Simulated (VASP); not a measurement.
# SiW2 (I4/mmm) in VASP: single point with PBE

Aim: the single point of SiW2 with PBE.

All numbers are computed with VASP 6.6.1; they aren't measurements. Logs are shortened: lines on timing, memory, paths and dates and some standing lists are left out, and cuts for length are marked.

**1. The cell of the first run**

The structure is tetragonal, space group I4/mmm (No. 139). The conventional cell has a = 3.917 Å, b = 3.917 Å, c = 6.592 Å, α = 90.00°, β = 90.00°, γ = 90.00°. Within 3.4 Å of Si (site symmetry 4/mmm) lie 8 W at 2.56 Å. Within 3.4 Å of W (site symmetry -4m2) lie 4 Si at 2.56 Å and 6 W at 2.77 to 3.30 Å.

The cell was generated, and may not be a known phase.

**2. Single point, PBE**

File INCAR:

```
SYSTEM = SiW2
  PREC = Accurate
  ENCUT = 500
  EDIFF = 1E-6
  ISMEAR = 0
  SIGMA = 0.2
  LREAL = .False.
  LASPH = .True.
  NELM = 120
  ALGO = Normal
  ISIF = 2
  LWAVE = .False.
  LCHARG = .False.
  GGA = PE
  NBANDS = 23
  GGA_COMPAT = .False.
```

File KPOINTS:

```
regular mesh
0
Gamma
  7 7 7
  0 0 0
```

File POSCAR:

```
SiW2
1.0
   -1.9586398757      1.9586398757      3.2961233333
    1.9586398757     -1.9586398757      3.2961233333
    1.9586398757      1.9586398757     -3.2961233333
Si W
1 2
Direct
    0.0000000000      0.0000000000      0.0000000000
    0.7500000000      0.2500000000      0.5000000000
    0.2500000000      0.7500000000      0.5000000000
```

Potentials or basis: VASP PAW PBE potentials, release 64 (Si, W_sv).

Started as:

```
$ cat potpaw_PBE.64/Si/POTCAR potpaw_PBE.64/W_sv/POTCAR > POTCAR
$ mpirun -np 1 vasp_std > vasp.out
```

OUTCAR:

```text
SYSTEM = SiW2
   PREC = Accurate
   ENCUT = 500
   EDIFF = 1E-6
   ISMEAR = 0
   LREAL = .False.
   LASPH = .True.
   NELM = 120
   ISIF = 2
   GGA = PE

 ion  position               nearest neighbor table
   1  0.000  0.000  0.000-   2 2.56   3 2.56   2 2.56   3 2.56   2 2.56   3 2.56   2 2.56   3 2.56

   2  0.750  0.250  0.500-   1 2.56   1 2.56   1 2.56   1 2.56   3 2.77   3 2.77   3 2.77   3 2.77
                             3 3.30   3 3.30
   3  0.250  0.750  0.500-   1 2.56   1 2.56   1 2.56   1 2.56   2 2.77   2 2.77   2 2.77   2 2.77
                             2 3.30   2 3.30

  LATTYP: Found a body centered tetragonal cell.
 ALAT       =     3.9172797514
 C/A-ratio  =     1.6828633861

  Lattice vectors:

 A1 = (  -1.9586398757,   1.9586398757,   3.2961233333)
 A2 = (   1.9586398757,  -1.9586398757,   3.2961233333)
 A3 = (   1.9586398757,   1.9586398757,  -3.2961233333)

Analysis of symmetry for initial positions (statically):
=====================================================================
 Subroutine PRICEL returns:
 Original cell was already a primitive cell.

 Routine SETGRP: Setting up the symmetry group for a
 body centered tetragonal supercell.

 Subroutine GETGRP returns: Found 16 space group operations
 (whereof 16 operations were pure point group operations)
 out of a pool of 16 trial point group operations.

The static configuration has the point symmetry D_4h.

Analysis of symmetry for dynamics (positions and initial velocities):
=====================================================================
 Subroutine PRICEL returns:
 Original cell was already a primitive cell.

 Routine SETGRP: Setting up the symmetry group for a
 body centered tetragonal supercell.

 Subroutine GETGRP returns: Found 16 space group operations
 (whereof 16 operations were pure point group operations)
 out of a pool of 16 trial point group operations.

The dynamic configuration has the point symmetry D_4h.

 Subroutine INISYM returns: Found 16 space group operations
 (whereof 16 operations are pure point group operations),
 and found     1 'primitive' translations

----------------------------------------------------------------------------------------

                                     Primitive cell

  volume of cell :      50.5793

  direct lattice vectors                    reciprocal lattice vectors
    -1.958639876  1.958639876  3.296123333     0.000000000  0.255279190  0.151693353
     1.958639876 -1.958639876  3.296123333     0.255279190  0.000000000  0.151693353
     1.958639876  1.958639876 -3.296123333     0.255279190  0.255279190  0.000000000

  length of vectors
     4.305458089  4.305458089  4.305458089     0.296948376  0.296948376  0.361019292

  position of ions in fractional coordinates (direct lattice)
     0.000000000  0.000000000  0.000000000
     0.750000000  0.250000000  0.500000000
     0.250000000  0.750000000  0.500000000

  ion indices of the primitive-cell ions
   primitive index   ion index
                 1           1
                 2           2
                 3           3

----------------------------------------------------------------------------------------

 KPOINTS: regular mesh

Automatic generation of k-mesh.
 Grid dimensions read from file:
 generate k-points for:    7    7    7

 Generating k-lattice:

  Cartesian coordinates                     Fractional coordinates (reciprocal lattice)
     0.000000000  0.036468456  0.021670479     0.142857143  0.000000000  0.000000000
     0.036468456  0.000000000  0.021670479     0.000000000  0.142857143  0.000000000
     0.036468456  0.036468456  0.000000000     0.000000000  0.000000000  0.142857143

  Length of vectors
     0.042421197  0.042421197  0.051574185

  Shift w.r.t. Gamma in fractional coordinates (k-lattice)
     0.000000000  0.000000000  0.000000000

 Subroutine IBZKPT returns following result:
 ===========================================

 Found     40 irreducible k-points:

 Following reciprocal coordinates:
            Coordinates               Weight
  0.000000  0.000000  0.000000      1.000000
  0.142857  0.000000  0.000000      8.000000
  0.285714  0.000000 -0.000000      8.000000
  0.428571 -0.000000  0.000000      8.000000
  0.142857  0.142857  0.000000      8.000000
  0.285714  0.142857 -0.000000     16.000000
[... 16 lines left out ...]
 -0.142857  0.285714  0.142857      8.000000
 -0.428571  0.428571  0.142857      8.000000
 [... further k-points ...]
   k-points           NKPTS =     40   k-points in BZ     NKDIM =     40   number of bands    NBANDS=     23
   number of dos      NEDOS =    301   number of ions     NIONS =      3
   total plane-waves  NPLWV =  32768
   dimension x,y,z NGX =    32 NGY =   32 NGZ =   32
   dimension x,y,z NGXF=    64 NGYF=   64 NGZF=   64
   ions per type =               1   2
   NGX,Y,Z   is equivalent  to a cutoff of  12.36, 12.36, 12.36 a.u.
   NGXF,Y,Z  is equivalent  to a cutoff of  24.71, 24.71, 24.71 a.u.
 SYSTEM =  SiW2
   PREC   = accura    normal or accurate (medium, high low for compatibility)
   ISTART =      0    job   : 0-new  1-cont  2-samecut
   ICHARG =      2    charge: 1-file 2-atom 10-const
   ISPIN  =      1    spin polarized calculation?
   LNONCOLLINEAR =      F non collinear calculations
   LSORBIT =      F    spin-orbit coupling
   LASPH  =      T    aspherical Exc in radial PAW
   ENCUT  =  500.0 eV  36.75 Ry    6.06 a.u.   7.85  7.85  7.85*2*pi/ulx,y,z
   NELM   =    120;   NELMIN=  2; NELMDL= -5     # of ELM steps
   EDIFF  = 0.1E-05   stopping-criterion for ELM
   LREAL  =      F    real-space projection
[... 7 lines left out ...]
   TEBEG  =    0.0;   TEEND  =   0.0 temperature during run
   PSTRESS=    0.0 pullay stress
   NELECT =      32.0000    total number of electrons
   NUPDOWN=      -1.0000    fix difference up-down
   EMIN   =  10.00;   EMAX   =-10.00  energy-range for DOS
   EFERMI =   0.00;   METHOD = LEGACY
   ISMEAR =     0;   SIGMA  =   0.20  broadening in eV -4-tet -1-fermi 0-gaus
   EFERMI_NEDOS =   21; number of points for ismear=-14 and -15
   IALGO  =     38    algorithm
   IMIX   =      4    mixing-type and parameters
     AMIX     =   0.40;   BMIX     =  1.00
     AMIX_MAG =   1.60;   BMIX_MAG =  1.00
  volume/ion in A,a.u.               =      16.86       113.78
  Fermi-wavevector in a.u.,A,eV,Ry     =   1.405402  2.655825 26.873618  1.975155
  Thomas-Fermi vector in A             =   2.527867
   LORBIT       =      0    0 simple, 1 ext, 2 COOP (PROOUT), +10 PAW based schemes
   GGA     = PE    functional components
   LHFCALC =     F    Hartree Fock is set to
   AEXX    =    0.0000 exact exchange contribution
   IVDW    =     0    specifies the selected vdW correction
   LEPSILON=     F    determine dielectric tensor
   LRPA    =     F    only Hartree local field effects (RPA)
 non-spin polarized calculation
 Gauss-broadening in eV      SIGMA  =   0.20
  energy-cutoff  :      500.00
  volume of cell :       50.58
 maximum number of plane-waves:      1301
   NGX = 15   NGY = 15   NGZ = 15

 number of electron      32.0000002 magnetization

 Free energy of the ion-electron system (eV)
  ---------------------------------------------------
  ext. energy  EPLUGINS =         0.00000000
  ---------------------------------------------------
  free energy    TOTEN  =       -29.67200189 eV

  energy without entropy =      -29.62541698  energy(sigma->0) =      -29.64870944

 E-fermi :   9.4408     XC(G=0): -12.2109

 val. band max:        9.4168470805   @ k =  -0.2857  -0.4286   0.2857
 cond. band min:       9.4474635696   @ k =  -0.1429   0.4286   0.1429
 fundamental gap:      0.0306164892
 Fermi energy:         9.4408418401

 k-point     1 :       0.0000    0.0000    0.0000
  band No.  band energies     occupation
      1     -64.5732      2.00000
      2     -64.4650      2.00000
      3     -29.1039      2.00000
      4     -29.1039      2.00000
      5     -28.7729      2.00000
      6     -28.7353      2.00000
[... 15 lines left out ...]
     22      15.5369      0.00000
     23      15.6079      0.00000

 k-point     2 :       0.1429    0.0000    0.0000
  band No.  band energies     occupation
      1     -64.5679      2.00000
      2     -64.4703      2.00000
      3     -29.0751      2.00000
      4     -29.0714      2.00000
      5     -28.7724      2.00000
      6     -28.7382      2.00000
[... 15 lines left out ...]
     22      14.1933      0.00000
     23      15.5835      0.00000

 k-point     3 :       0.2857    0.0000   -0.0000
  band No.  band energies     occupation
      1     -64.5527      2.00000
      2     -64.4852      2.00000
      3     -28.9919      2.00000
      4     -28.9794      2.00000
      5     -28.7700      2.00000
      6     -28.7460      2.00000
[... 15 lines left out ...]
     22      15.4708      0.00000
     23      16.3893      0.00000

 k-point     4 :       0.4286   -0.0000    0.0000
  band No.  band energies     occupation
      1     -64.5310      2.00000
      2     -64.5068      2.00000
      3     -28.8645      2.00000
      4     -28.8437      2.00000
      5     -28.7648      2.00000
      6     -28.7562      2.00000
[... 15 lines left out ...]
     22      16.2056      0.00000
     23      16.2694      0.00000

 k-point     5 :       0.1429    0.1429    0.0000
  band No.  band energies     occupation
      1     -64.5625      2.00000
      2     -64.4755      2.00000
      3     -29.1278      2.00000
      4     -28.9662      2.00000
      5     -28.7871      2.00000
      6     -28.7279      2.00000
[... 434 lines left out ...]
 k-point    22 :      -0.2857    0.2857    0.1429
  band No.  band energies     occupation
      1     -64.5316      2.00000
      2     -64.5061      2.00000
      3     -29.0256      2.00000
      4     -28.9058      2.00000
      5     -28.8132      2.00000
      6     -28.7031      2.00000
[... 15 lines left out ...]
     22      14.3582      0.00000
     23      16.1873      0.00000

 k-point    23 :      -0.1429    0.2857    0.1429
  band No.  band energies     occupation
      1     -64.5326      2.00000
      2     -64.5052      2.00000
      3     -28.8583      2.00000
      4     -28.8386      2.00000
      5     -28.8050      2.00000
      6     -28.7168      2.00000
[... 15 lines left out ...]
     22      15.4709      0.00000
     23      15.4824      0.00000

 k-point    24 :      -0.4286    0.4286    0.1429
  band No.  band energies     occupation
      1     -64.5234      2.00000
      2     -64.5139      2.00000
      3     -29.1743      2.00000
      4     -29.0596      2.00000
      5     -28.8462      2.00000
      6     -28.6731      2.00000
[... 15 lines left out ...]
     22      15.1436      0.00000
     23      17.6096      0.00000

 [... further k-points ...]

------------------------ aborting loop because EDIFF is reached ----------------------------------------

  FORCE on cell =-STRESS in cart. coord.  units (eV):
  Direction    XX          YY          ZZ          XY          YZ          ZX
  --------------------------------------------------------------------------------------
  -------------------------------------------------------------------------------------
  Total       -0.0054848     -0.0054848      0.0808472      0.0000000     -0.0000000      0.0000000
  in kB       -0.1737381     -0.1737381      2.5609607      0.0000000     -0.0000000      0.0000000
  external PRESSURE =       0.7378281 kB  Pullay stress =       0.0000000 kB

 VOLUME and BASIS-vectors are now :
 -----------------------------------------------------------------------------
  energy-cutoff  :      500.00
  volume of cell :       50.58
      direct lattice vectors                 reciprocal lattice vectors
    -1.958639876  1.958639876  3.296123333     0.000000000  0.255279190  0.151693353
     1.958639876 -1.958639876  3.296123333     0.255279190  0.000000000  0.151693353
     1.958639876  1.958639876 -3.296123333     0.255279190  0.255279190  0.000000000

 POSITION                                       TOTAL-FORCE (eV/Angst)
 -----------------------------------------------------------------------------------
      0.00000      0.00000      0.00000         0.000000      0.000000      0.000000
      0.00000      1.95864      1.64806         0.000000     -0.000000      0.000000
      1.95864      0.00000      1.64806        -0.000000      0.000000     -0.000000
 -----------------------------------------------------------------------------------
    total drift:                               -0.000000      0.000000      0.000000

  FREE ENERGIE OF THE ION-ELECTRON SYSTEM (eV)
  ---------------------------------------------------
  free  energy   TOTEN  =       -29.6720018890 eV

  energy  without entropy=      -29.6254169823  energy(sigma->0) =      -29.64870944
```

Wall time 25 s (1 thread of Intel Xeon 8481C, shared host); peak memory 0.19 GiB.

What came out:

| Item | Value |
| --- | --- |
| Free energy | -29.6720 eV |
| Pressure | 0.1 GPa |
| Band gap on the k mesh | zero (bands 16 and 17 overlap by 2.86 eV) |

Levels at points of the mesh, in eV from the Fermi level:
```
           k point  band 12  band 13  band 14  band 15  band 16  band 17  band 18  band 19  band 20  band 21
(0.00, 0.00, 0.00)    -4.64    -3.93    -3.82     2.04     2.04     2.50     3.41     3.55     3.78     5.25
```

Caveat: spin-orbit coupling is left out, which moves the levels of the heavy elements.

The gap in the log of VASP goes by the Fermi energy; the results here count the filled bands.